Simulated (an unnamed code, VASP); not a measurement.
One calculation of Ge2TeO3, two programs

```
CELL_PARAMETERS angstrom
5.48830 0.00000 0.00000
-2.74415 4.75301 0.00000
0.00000 0.00000 3.82257
ATOMIC_POSITIONS crystal
Ge 0.33333 0.66667 0.50000
Ge 0.66667 0.33333 0.50000
Te 0.00000 0.00000 0.50000
O 0.33333 0.66667 0.00000
O 0.66667 0.33333 0.00000
O 0.00000 0.00000 0.00000
```

Alike in both runs: functional PBE; k mesh 12 × 12 × 10; occupations gaussian, width 0.1 eV; no spin polarisation.

The unnamed code relaxed the structure, and its values are those at the end. VASP's run is a single point on that final structure, the one shown.

```csv
,VASP,unnamed code
version,VASP 6.6.1,unnamed code
potentials or method,"VASP PAW PBE potentials, release 64 (Ge_d, Te, O)","scalar-relativistic, plane waves, PAW"
plane-wave cutoff (eV),520,420
valence electrons in the cell,52,62
```

```tsv
	VASP	unnamed code	unnamed code less VASP
gap on the k mesh at the Fermi level (eV)	none	none	-
pressure (GPa)	0.0	0.0	-0.01
```

A gap of «none» marks a metal or a gap that the smearing closes. VASP's potentials hold 52 valence electrons a cell and the unnamed code's 62, so a difference there can come from the potentials and not from the codes.

Neither program's run includes spin-orbit coupling.

Time and hardware:

|  | unnamed code | VASP |
| --- | --- | --- |
| wall time | 101 s | not given |
| run on | 1 thread | 1 core |
| processor | Intel Xeon Platinum 8488C (Sapphire Rapids) | virtual AMD Turin |
| launch command | `dft run input.yaml --threads 1 --pin off --max-ram 2560MiB --backend cpu --events-out ev --progress --plain --runs-dir out` | `mpirun -np 1 vasp_std > vasp.out` |

Each time is that of a single run on a shared host, so it is rough. The unnamed code's time covers its whole relaxation, of 5 steps. The unnamed code was a development build. These times show the scale of the cost.
